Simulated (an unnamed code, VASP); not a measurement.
Cu: VASP beside the unnamed code

POSCAR

```
Cu
1.0
   -1.4427933200      1.4427933200      1.3760814500
    1.4427933200     -1.4427933200      1.3760814500
    1.4427933200      1.4427933200     -1.3760814500
Cu
1
Direct
    0.0000000000      0.0000000000      0.0000000000
```

File INCAR.step1:

```
PREC = Accurate ; ENCUT = 520
ISMEAR = 1 ; SIGMA = 0.1
LREAL = False ; LASPH = True
NELM = 60 ; NBANDS = 12
GGA = PE ; ALGO = Normal
EDIFF = 1E-4 ; LWAVE = True
LCHARG = False
```

INCAR.step2

```
PREC = Accurate ; ENCUT = 520
EDIFF = 1E-6 ; ISMEAR = 1
SIGMA = 0.1 ; LREAL = False
LASPH = True ; NELM = 60
ALGO = Normal ; ISIF = 2
LWAVE = False ; LCHARG = False
METAGGA = R2SCAN ; LMIXTAU = True
NBANDS = 12 ; ISTART = 1
```

File KPOINTS:

```
regular mesh
0
Gamma
  20 20 20
```

Input for the unnamed code:

```yaml
crystal:
  lattice:
    - [-1.44279332, 1.44279332, 1.37608145]
    - [1.44279332, -1.44279332, 1.37608145]
    - [1.44279332, 1.44279332, -1.37608145]
  atoms:
    - { symbol: Cu, position: [0.0, 0.0, 0.0] }
basis:
  ecutwfc: 500
kpoints:
  mp_grid: { grid: [20, 20, 20] }
hamiltonian:
  xc: r2scan
scf:
  occupations: { method: cold, width: 0.1 }
output:
  forces: true
  stress: true
  eigenvalues: true
```

Alike in both runs: task single point; functional r2SCAN; k mesh 20 × 20 × 20; no spin polarisation.

|  | VASP | unnamed code |
| --- | --- | --- |
| version | VASP 6.6.1 | unnamed code |
| potentials or method | VASP PAW PBE potentials, release 64 (Cu) | scalar-relativistic, plane waves, PAW |
| plane-wave cutoff (eV) | 520 | 500 |
| occupations | methfessel-paxton of order 1, width 0.1 eV | cold, width 0.1 eV |
| valence electrons in the cell | 11 | 19 |

VASP gave:

```
gap on the k mesh at the Fermi level (eV)                     : none
pressure (GPa)                                                : 1.0
traceless stress, the component that is largest in VASP (GPa) : -0.31
```

Task: Estimate the unnamed code's values.

Result: gap on the k mesh at the Fermi level (eV): none; pressure (GPa): 0.3; traceless stress, the component that is largest in VASP (GPa): -0.22.

VASP's potentials were made for PBE, not for r2SCAN. A gap of «none» marks a metal or a gap that the smearing closes. VASP's potentials hold 11 valence electrons a cell and the unnamed code's 19, so a difference there can come from the potentials and not from the codes.

How long it took:

|  | VASP | unnamed code |
| --- | --- | --- |
| wall time | not given | 4.2 s |
| run on | 1 core | 1 thread |
| processor | Intel Xeon Platinum 8488C (Sapphire Rapids) | AMD EPYC 9R45 (Zen 5) |
| launch command | `mpirun -np 1 vasp_std > vasp.out` | `dft run input.yaml --threads 1 --pin off --max-ram 2560MiB --backend cpu --events-out ev --progress --plain --runs-dir out` |

Each run was timed once on a host shared with other jobs, which can slow it. A run may also have computed things that aren't shown. The unnamed code was a development build. These times show the scale of the cost.
